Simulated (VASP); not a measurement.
LiBe4: relaxation of cell and atoms with PBE

LiBe4:

```
Li Be
1.0
     1.81333   -1.28190    0.00000
     1.81333    1.28190    0.00000
    -0.72332    0.00000    8.13294
Li Be
1 4
Direct
  0.00000 0.00000 0.00000
  0.61306 0.61306 0.82195
  0.19871 0.19871 0.60595
  0.80129 0.80129 0.39405
  0.38694 0.38694 0.17805
```

The cell was generated, and may not be a known phase.

| Item | Value |
| --- | --- |
| Program | VASP 6.6.1 |
| Task | relaxation of cell and atoms |
| Functional | PBE |
| Potentials or basis | VASP PAW PBE potentials, release 64 (Li_sv, Be) |
| Cutoff | 750 eV |
| k mesh | 7 × 7 × 2 |
| Occupations | gaussian, width 0.2 eV |
| Spin | no spin polarisation |
| Dipole correction | no |
| Further INCAR settings | ALGO = Normal; EDIFF = 1e-07; IBRION = 2; EDIFFG = -0.08; NSW = 36; ISIF = 3 |

```
Relaxed volume                        : 8.77 Å³/atom
Relaxed cell                          : a = 2.211 Å, b = 2.211 Å, c = 9.666 Å, α = 82.27°, β = 82.27°, γ = 70.31°
Space group after relaxing (to 0.1 Å) : C2/m (No. 12)
Energy gained by relaxing             : 432.1 meV/atom
Ionic steps                           : 11
Pressure after relaxing               : -0.3 GPa
Largest force after relaxing          : 0.060 eV/Å
Band gap on the k mesh                : zero (an odd number of electrons rules out a gap without spin polarisation)
```

Forces on the atoms (eV/Å):
```
Li   0.000  0.000  0.000
Be   0.034  0.000 -0.026
Be  -0.019  0.000  0.057
Be   0.019  0.000 -0.057
Be  -0.034  0.000  0.026
```

Stress tensor (GPa, compression positive):
```
-0.52  0.00  0.38
 0.00  0.38  0.00
 0.38  0.00 -0.75
```

The path:
```csv
step,energy change (eV),largest force (eV/Å),pressure (GPa),volume (Å³)
1,0.0000,2.7413,21.66,37.81
2,-1.5908,1.1268,1.22,43.49
3,-1.8181,0.6108,-4.46,46.26
4,-1.8418,0.5489,-6.19,47.36
5,-2.0173,0.4939,-2.63,45.07
6,-2.0512,0.4417,0.08,43.72
7,-2.1158,0.2746,1.32,43.06
8,-2.1328,0.0654,2.60,42.51
9,-2.1533,0.1185,0.37,43.51
10,-2.1546,0.1756,-0.30,43.85
11,-2.1606,0.0603,-0.29,43.87
```

Final structure:
```
Li Be
1.0
     1.79261   -1.27289    0.23192
     1.79261    1.27289    0.23192
     0.35317    0.00000    9.65979
Li Be
1 4
Direct
  0.00000 0.00000 0.00000
  0.59546 0.59546 0.78360
  0.20878 0.20878 0.59459
  0.79122 0.79122 0.40541
  0.40454 0.40454 0.21640
```

Levels at points of the mesh, in eV from the Fermi level:
| k point | band 2 | band 3 | band 4 | band 5 | band 6 | band 7 | band 8 | band 9 |
| --- | --- | --- | --- | --- | --- | --- | --- | --- |
| (0.00, 0.00, 0.00) | -10.76 | -9.36 | -7.51 | -4.74 | -4.12 | 3.43 | 4.52 | 12.25 |
| (0.00, 0.00, 0.50) | -10.76 | -9.38 | -7.41 | -5.28 | -3.49 | 2.13 | 7.65 | 7.98 |

Run time: 3.6 min on 1 thread of Intel(R) Xeon(R) Processor (Emerald Rapids), on a shared host, peak memory 0.18 GiB.

Caveat: the k points lie up to 0.43 Å⁻¹ apart in the final cell, too coarse for converged energies and pressures of a metal; the volume moved by over 15 % at a fixed basis, so the end points are rough; the relaxation stopped at a loose force limit of 0.08 eV/Å, so its end isn't a converged minimum.
